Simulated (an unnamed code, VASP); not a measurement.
## CdSe in VASP and in the unnamed code

```
Cd Se
1.0
     4.29850    0.00000    0.00000
    -2.14925    3.72261    0.00000
     0.00000    0.00000    7.01520
Cd Se
2 2
Direct
  0.61432 0.33333 0.93585
  0.33333 0.66667 0.50000
  0.66667 0.33333 0.37500
  0.33333 0.66667 0.87500
```

Alike in both runs: task single point; functional PBE; k mesh 6 × 6 × 4; occupations gaussian, width 0.05 eV; no spin polarisation.

|  | VASP | unnamed code |
| --- | --- | --- |
| version | VASP 6.6.1 | unnamed code |
| potentials or method | VASP PAW PBE potentials, release 64 (Cd, Se) | scalar-relativistic, plane waves, PAW |
| plane-wave cutoff (eV) | 520 | 420 |
| valence electrons in the cell | 36 | 72 |

The unnamed code gave:

| Quantity | Value |
| --- | --- |
| gap on the k mesh at the Fermi level (eV) | 0.42 |
| least direct gap on the mesh (eV) | 0.42 |
| pressure (GPa) | 5.2 |
| traceless stress, the component that is largest in VASP (GPa) | -3.97 |
| rms of the force components (eV/Å) | 1.055 |

Problem. Estimate VASP's values.

Solution. gap on the k mesh at the Fermi level (eV): 0.41; least direct gap on the mesh (eV): 0.41; pressure (GPa): 5.6; traceless stress, the component that is largest in VASP (GPa): -4.10; rms of the force components (eV/Å): 1.087.

Atom by atom the forces differ by 0.032 eV/Å (rms over components). VASP's potentials hold 36 valence electrons a cell and the unnamed code's 72, so a difference there can come from the potentials and not from the codes.

Run times:

- unnamed code: 25 s of wall time on 1 thread of an Arm Neoverse V2, started by `dft run input.yaml --threads 1 --pin off --max-ram 2560MiB --backend cpu --events-out ev --progress --plain --runs-dir out`.

Each time is that of a single run on a shared host, so it is rough. A run may also have computed things that aren't shown. The unnamed code was a development build.
